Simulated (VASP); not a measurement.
# InAs in VASP: further runs

The runs below take InAs through single point, with PBE, PBEsol.

Everything below comes from runs of VASP 6.6.1. Logs are shortened: lines on timing, memory, paths and dates and some standing lists are left out, and cuts for length are marked.

**1. The cell of the first run**

The cell holds a slab with vacuum, 2 atoms: a = 4.359 Å, b = 4.359 Å, c = 24.600 Å, α = 90.00°, β = 90.00°, γ = 120.00°.

**2. Single point, PBE**

The input, INCAR:

```
PREC = Accurate
ENCUT = 400
EDIFF = 1E-6
ISMEAR = -1
SIGMA = 0.02
LREAL = F
LASPH = T
NELM = 120
ALGO = Normal
ISIF = 2
LWAVE = F
LCHARG = F
LDIPOL = T
IDIPOL = 3
DIPOL = 0.5 0.5 0.333
GGA = PE
NBANDS = 16
GGA_COMPAT = F
NELMDL = -8
```

The input, KPOINTS:

```
regular mesh
0
Gamma
  6 6 1
```

The input, POSCAR:

```
InAs
1.0
    4.3591146256      0.0000000000      0.0000000000
   -2.1795573128      3.7751040038      0.0000000000
    0.0000000000      0.0000000000     24.6000000000
In As
1 1
Direct
    0.3333333333      0.6666666667      0.3198553833
    0.6666666667      0.3333333333      0.3468112833
```

Potentials or basis: VASP PAW PBE potentials, release 64 (In_d, As).

Launch:

```
cat potpaw_PBE.64/In_d/POTCAR potpaw_PBE.64/As/POTCAR > POTCAR
mpirun -np 1 vasp_std > vasp.out
```

OUTCAR:

```text
PREC = Accurate
   ENCUT = 400
   EDIFF = 1E-6
   ISMEAR = -1
   LREAL = F
   LASPH = T
   NELM = 120
   ISIF = 2
   GGA = PE
   NELMDL = -8

 ion  position               nearest neighbor table
   1  0.333  0.667  0.320-   2 2.60   2 2.60   2 2.60
   2  0.667  0.333  0.347-   1 2.60   1 2.60   1 2.60

  LATTYP: Found a hexagonal cell.
 ALAT       =     4.3591146256
 C/A-ratio  =     5.6433478155

  Lattice vectors:

 A1 = (   4.3591146256,   0.0000000000,   0.0000000000)
 A2 = (  -2.1795573128,   3.7751040038,   0.0000000000)
 A3 = (   0.0000000000,   0.0000000000,  24.6000000000)

Analysis of symmetry for initial positions (statically):
=====================================================================
 Subroutine PRICEL returns:
 Original cell was already a primitive cell.

 Routine SETGRP: Setting up the symmetry group for a
 hexagonal supercell.

 Subroutine GETGRP returns: Found  6 space group operations
 (whereof  6 operations were pure point group operations)
 out of a pool of 24 trial point group operations.

The static configuration has the point symmetry C_3v.

Analysis of symmetry for dynamics (positions and initial velocities):
=====================================================================
 Subroutine PRICEL returns:
 Original cell was already a primitive cell.

 Routine SETGRP: Setting up the symmetry group for a
 hexagonal supercell.

 Subroutine GETGRP returns: Found  6 space group operations
 (whereof  6 operations were pure point group operations)
 out of a pool of 24 trial point group operations.

The dynamic configuration has the point symmetry C_3v.

 Subroutine INISYM returns: Found  6 space group operations
 (whereof  6 operations are pure point group operations),
 and found     1 'primitive' translations

----------------------------------------------------------------------------------------

                                     Primitive cell

  volume of cell :     404.8203

  direct lattice vectors                    reciprocal lattice vectors
     4.359114626  0.000000000  0.000000000     0.229404383  0.132446682  0.000000000
    -2.179557313  3.775104004  0.000000000     0.000000000  0.264893364  0.000000000
     0.000000000  0.000000000 24.600000000     0.000000000  0.000000000  0.040650407

  length of vectors
     4.359114626  4.359114626 24.600000000     0.264893364  0.264893364  0.040650407

  position of ions in fractional coordinates (direct lattice)
     0.333333333  0.666666667  0.319855383
     0.666666667  0.333333333  0.346811283

  ion indices of the primitive-cell ions
   primitive index   ion index
                 1           1
                 2           2

----------------------------------------------------------------------------------------

 KPOINTS: regular mesh

Automatic generation of k-mesh.
 Grid dimensions read from file:
 generate k-points for:    6    6    1

 Generating k-lattice:

  Cartesian coordinates                     Fractional coordinates (reciprocal lattice)
     0.038234064  0.022074447  0.000000000     0.166666667  0.000000000  0.000000000
     0.000000000  0.044148894  0.000000000     0.000000000  0.166666667  0.000000000
     0.000000000  0.000000000  0.040650407     0.000000000  0.000000000  1.000000000

  Length of vectors
     0.044148894  0.044148894  0.040650407

  Shift w.r.t. Gamma in fractional coordinates (k-lattice)
     0.000000000  0.000000000  0.000000000

 Subroutine IBZKPT returns following result:
 ===========================================

 Found      7 irreducible k-points:

 Following reciprocal coordinates:
            Coordinates               Weight
  0.000000  0.000000  0.000000      1.000000
  0.166667 -0.000000  0.000000      6.000000
  0.333333  0.000000  0.000000      6.000000
  0.500000 -0.000000  0.000000      3.000000
  0.166667  0.166667  0.000000      6.000000
  0.333333  0.166667  0.000000     12.000000
  0.333333  0.333333  0.000000      2.000000
   k-points           NKPTS =      7   k-points in BZ     NKDIM =      7   number of bands    NBANDS=     16
   number of dos      NEDOS =    301   number of ions     NIONS =      2
   total plane-waves  NPLWV = 125440
   dimension x,y,z NGX =    28 NGY =   28 NGZ =  160
   dimension x,y,z NGXF=    56 NGYF=   56 NGZF=  320
   ions per type =               1   1
   NGX,Y,Z   is equivalent  to a cutoff of  10.68, 10.68, 10.81 a.u.
   NGXF,Y,Z  is equivalent  to a cutoff of  21.36, 21.36, 21.63 a.u.
 SYSTEM =  unknown system
   PREC   = accura    normal or accurate (medium, high low for compatibility)
   ISTART =      0    job   : 0-new  1-cont  2-samecut
   ICHARG =      2    charge: 1-file 2-atom 10-const
   ISPIN  =      1    spin polarized calculation?
   LNONCOLLINEAR =      F non collinear calculations
   LSORBIT =      F    spin-orbit coupling
   LASPH  =      T    aspherical Exc in radial PAW
   ENCUT  =  400.0 eV  29.40 Ry    5.42 a.u.   7.11  7.11 40.12*2*pi/ulx,y,z
   NELM   =    120;   NELMIN=  2; NELMDL= -8     # of ELM steps
   EDIFF  = 0.1E-05   stopping-criterion for ELM
   LREAL  =      F    real-space projection
   EDIFFG = 0.1E-04   stopping-criterion for IOM
   NSW    =      0    number of steps for IOM
   IBRION =     -1    ionic relax: 0-MD 1-quasi-New 2-CG
   NFREE  =      0    steps in history (QN), initial steepest desc. (CG)
   ISIF   =      2    stress and relaxation
   ISYM   =      2    0-nonsym 1-usesym 2-fastsym
   POTIM  = 0.5000    time-step for ionic-motion
   TEBEG  =    0.0;   TEEND  =   0.0 temperature during run
   PSTRESS=    0.0 pullay stress
   NELECT =      18.0000    total number of electrons
   NUPDOWN=      -1.0000    fix difference up-down
   EMIN   =  10.00;   EMAX   =-10.00  energy-range for DOS
   EFERMI =   0.00;   METHOD = LEGACY
   ISMEAR =    -1;   SIGMA  =   0.02  broadening in eV -4-tet -1-fermi 0-gaus
   EFERMI_NEDOS =   21; number of points for ismear=-14 and -15
   IALGO  =     38    algorithm
   IMIX   =      4    mixing-type and parameters
     AMIX     =   0.40;   BMIX     =  1.00
     AMIX_MAG =   1.60;   BMIX_MAG =  1.00
  volume/ion in A,a.u.               =     202.41      1365.93
  Fermi-wavevector in a.u.,A,eV,Ry     =   0.579978  1.096000  4.576653  0.336375
  Thomas-Fermi vector in A             =   1.623901
   LORBIT       =      0    0 simple, 1 ext, 2 COOP (PROOUT), +10 PAW based schemes
   GGA     = PE    functional components
   LHFCALC =     F    Hartree Fock is set to
   AEXX    =    0.0000 exact exchange contribution
   IVDW    =     0    specifies the selected vdW correction
   LEPSILON=     F    determine dielectric tensor
   LRPA    =     F    only Hartree local field effects (RPA)
 non-spin polarized calculation
  energy-cutoff  :      400.00
  volume of cell :      404.82
 maximum number of plane-waves:      7395
   NGX = 15   NGY = 15   NGZ = 81

 number of electron      18.0000002 magnetization

 dipolmoment           0.000000      0.000000      0.084469 electrons x Angstroem

 Free energy of the ion-electron system (eV)
  ---------------------------------------------------
  ext. energy  EPLUGINS =         0.00000000
  ---------------------------------------------------
  free energy    TOTEN  =        -6.90587895 eV

  energy without entropy =       -6.90587894  energy(sigma->0) =       -6.90587895

 E-fermi :  -3.3806     XC(G=0):  -1.7875

 val. band max:       -3.7886576147   @ k =   0.0000   0.0000   0.0000
 cond. band min:      -2.9927831858   @ k =   0.0000   0.0000   0.0000
 fundamental gap:      0.7958744289
 Fermi energy:        -3.3805963401

 k-point     1 :       0.0000    0.0000    0.0000
  band No.  band energies     occupation
      1     -17.8503      2.00000
      2     -17.7365      2.00000
      3     -17.7365      2.00000
      4     -17.6536      2.00000
      5     -17.6536      2.00000
      6     -14.1191      2.00000
[... 8 lines left out ...]
     15       1.2888      0.00000
     16       1.5929      0.00000

 k-point     2 :       0.1667   -0.0000    0.0000
  band No.  band energies     occupation
      1     -17.8451      2.00000
      2     -17.7461      2.00000
      3     -17.7326      2.00000
      4     -17.6579      2.00000
      5     -17.6448      2.00000
      6     -13.9157      2.00000
[... 8 lines left out ...]
     15       1.7632      0.00000
     16       1.9606      0.00000

 k-point     3 :       0.3333    0.0000    0.0000
  band No.  band energies     occupation
      1     -17.8451      2.00000
      2     -17.7556      2.00000
      3     -17.7278      2.00000
      4     -17.6657      2.00000
      5     -17.6240      2.00000
      6     -13.4120      2.00000
[... 8 lines left out ...]
     15       2.9078      0.00000
     16       3.2006      0.00000

 k-point     4 :       0.5000   -0.0000    0.0000
  band No.  band energies     occupation
      1     -17.8508      2.00000
      2     -17.7551      2.00000
      3     -17.7265      2.00000
      4     -17.6692      2.00000
      5     -17.6123      2.00000
      6     -13.0760      2.00000
[... 8 lines left out ...]
     15       3.5559      0.00000
     16       3.6635      0.00000

 k-point     5 :       0.1667    0.1667    0.0000
  band No.  band energies     occupation
      1     -17.8412      2.00000
      2     -17.7557      2.00000
      3     -17.7295      2.00000
      4     -17.6627      2.00000
      5     -17.6314      2.00000
      6     -13.5556      2.00000
[... 8 lines left out ...]
     15       2.1517      0.00000
     16       2.8975      0.00000

 k-point     6 :       0.3333    0.1667    0.0000
  band No.  band energies     occupation
      1     -17.8428      2.00000
      2     -17.7575      2.00000
      3     -17.7292      2.00000
      4     -17.6665      2.00000
      5     -17.6185      2.00000
      6     -13.0868      2.00000
[... 8 lines left out ...]
     15       3.2533      0.00000
     16       3.4207      0.00000

 k-point     7 :       0.3333    0.3333    0.0000
  band No.  band energies     occupation
      1     -17.8376      2.00000
      2     -17.7588      2.00000
      3     -17.7316      2.00000
      4     -17.6648      2.00000
      5     -17.6203      2.00000
      6     -12.8997      2.00000
[... 8 lines left out ...]
     15       3.5944      0.00000
     16       3.7276      0.00000

------------------------ aborting loop because EDIFF is reached ----------------------------------------

 vacuum level on the upper side and lower side of the slab       (xc-potential included)         0.447        -0.459

  FORCE on cell =-STRESS in cart. coord.  units (eV):
  Direction    XX          YY          ZZ          XY          YZ          ZX
  --------------------------------------------------------------------------------------
  -------------------------------------------------------------------------------------
  Total        0.0160563      0.0160563     -0.0169322      0.0000000      0.0000000      0.0000000
  in kB        0.0635470      0.0635470     -0.0670134      0.0000000      0.0000000      0.0000000
  external PRESSURE =       0.0200269 kB  Pullay stress =       0.0000000 kB

 VOLUME and BASIS-vectors are now :
 -----------------------------------------------------------------------------
  energy-cutoff  :      400.00
  volume of cell :      404.82
      direct lattice vectors                 reciprocal lattice vectors
     4.359114626  0.000000000  0.000000000     0.229404383  0.132446682  0.000000000
    -2.179557313  3.775104004  0.000000000     0.000000000  0.264893364  0.000000000
     0.000000000  0.000000000 24.600000000     0.000000000  0.000000000  0.040650407

 POSITION                                       TOTAL-FORCE (eV/Angst)
 -----------------------------------------------------------------------------------
     -0.00000      2.51674      7.86844         0.000000      0.000000     -0.001062
      2.17956      1.25837      8.53156        -0.000000      0.000000      0.001062
 -----------------------------------------------------------------------------------
    total drift:                               -0.000000      0.000000      0.000768

  FREE ENERGIE OF THE ION-ELECTRON SYSTEM (eV)
  ---------------------------------------------------
  free  energy   TOTEN  =        -6.9058789452 eV

  energy  without entropy=       -6.9058789450  energy(sigma->0) =       -6.90587895

 vacuum level on the upper side and lower side of the slab         1.693         0.714
```

It took 2.2 min on 1 thread of Intel Xeon 8481C, shared host; peak memory 0.35 GiB.

What came out:

```yaml
Free_energy: -6.9059 eV
Band_gap_on_the_k_mesh: 0.80 eV
```

Levels at points of the mesh, in eV from the valence-band top:
| k point | band 6 | band 7 | band 8 | band 9 | band 10 | band 11 | band 12 | band 13 |
| --- | --- | --- | --- | --- | --- | --- | --- | --- |
| (0.00, 0.00, 0.00) | -10.33 | -2.24 | 0.00 | 0.00 | 0.80 | 3.22 | 4.68 | 4.97 |
| (0.50, 0.00, 0.00) | -9.29 | -4.96 | -1.21 | -0.42 | 1.72 | 2.73 | 5.78 | 6.62 |

Caveat: semilocal functionals underestimate gaps, and a narrow one can read as zero; spin-orbit coupling is left out, which moves the levels of the heavy elements.

**3. Single point, PBEsol**

This run uses another cell than the first one.

INCAR: that of step 2 with these lines changed.

```diff
@@ -15,3 +15,3 @@
 DIPOL = 0.5 0.5 0.333
-GGA = PE
+GGA = PS
 NBANDS = 16
```

The input, KPOINTS:

```
Automatic mesh
0
Gamma
  6 6 1
```

The input, POSCAR:

```
InAs
1.0
    4.2966326983      0.0000000000      0.0000000000
   -2.1483163491      3.7209930674      0.0000000000
    0.0000000000      0.0000000000     24.6000000000
In As
1 1
Direct
    0.3333333333      0.6666666667      0.3202514125
    0.6666666667      0.3333333333      0.3464152541
```

Potentials or basis: VASP PAW PBE potentials, release 64 (In_d, As).

Launch:

```
cat potpaw_PBE.64/In_d/POTCAR potpaw_PBE.64/As/POTCAR > POTCAR
mpirun -np 1 vasp_std > vasp.out
```

Run time: 40 s. Hardware: 1 thread of Intel Xeon 8481C, shared host; peak memory 0.35 GiB.

It converged, with:

- Free energy: -7.5200 eV
- Largest force: 0.006 eV/Å
- Band gap on the k mesh: 0.86 eV

Forces in eV/Å, atoms in the order of the input:
```
In   0.000  0.000 -0.006
As   0.000  0.000  0.006
```

Levels at points of the mesh, in eV from the valence-band top:
| k point | band 5 | band 6 | band 7 | band 8 | band 9 | band 10 | band 11 | band 12 | band 13 | band 14 |
| --- | --- | --- | --- | --- | --- | --- | --- | --- | --- | --- |
| (0.00, 0.00, 0.00) | -13.85 | -10.52 | -2.29 | 0.00 | 0.00 | 0.86 | 3.31 | 4.76 | 5.00 | 5.00 |
| (0.50, 0.00, 0.00) | -13.81 | -9.37 | -5.15 | -1.31 | -0.47 | 1.74 | 2.68 | 5.90 | 6.76 | 7.39 |

Caveat: the PAW data sets were made with another functional, which shifts forces and pressure a little; spin-orbit coupling is left out, which moves the levels of the heavy elements.
